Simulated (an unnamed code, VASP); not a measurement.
**KI2: VASP beside the unnamed code**

```
K I
1.0
     7.37744    0.00000    0.00000
     0.00000    7.37744    0.00000
     0.00000    0.00000    4.75182
K I
2 4
Direct
  0.00000 0.00000 0.00000
  0.50000 0.50000 0.50000
  0.30600 0.30600 0.00000
  0.19400 0.80600 0.50000
  0.69400 0.69400 0.00000
  0.80600 0.19400 0.50000
```

Alike in both runs: task relaxation of cell and atoms; functional PBE; k mesh 4 × 4 × 4; occupations gaussian, width 0.1 eV; no spin polarisation.

```csv
,VASP,unnamed code
version,VASP 6.6.1,unnamed code
potentials or method,"VASP PAW PBE potentials, release 64 (K_sv, I), cutoff 600 eV","scalar-relativistic, plane waves, PAW"
valence electrons in the cell,46,86
```

|  | VASP | unnamed code | unnamed code less VASP |
| --- | --- | --- | --- |
| gap on the k mesh at the Fermi level, each at its own relaxed structure (eV) | none | none | - |
| relaxed volume (Å³/atom) | 59.02 | 59.44 | +0.419 |
| relaxed length of the cell vector where the two differ most in proportion (Å) | 8.062 | 8.111 | +0.0492 |

A gap of «none» marks a metal or a gap that the smearing closes. VASP's potentials hold 46 valence electrons a cell and the unnamed code's 86, so a difference there can come from the potentials and not from the codes.

Spin-orbit coupling is off throughout. Noted on VASP's run: the volume moved by over 15 %.

Run times:

|  | VASP | unnamed code |
| --- | --- | --- |
| wall time | not given | 95 s |
| run on | 1 core | 1 thread |
| processor | Intel Xeon 6975P-C (Granite Rapids) | Arm Neoverse V1 |
| launch command | `mpirun -np 1 vasp_std > vasp.out` | `dft run input.yaml --threads 1 --pin off --max-ram 2560MiB --backend cpu --events-out ev --progress --plain --runs-dir out` |

Each run was timed once on a shared host, so it is rough. The unnamed code's time covers its whole relaxation, of 5 steps. The unnamed code was a development build. These times show the scale of the cost.
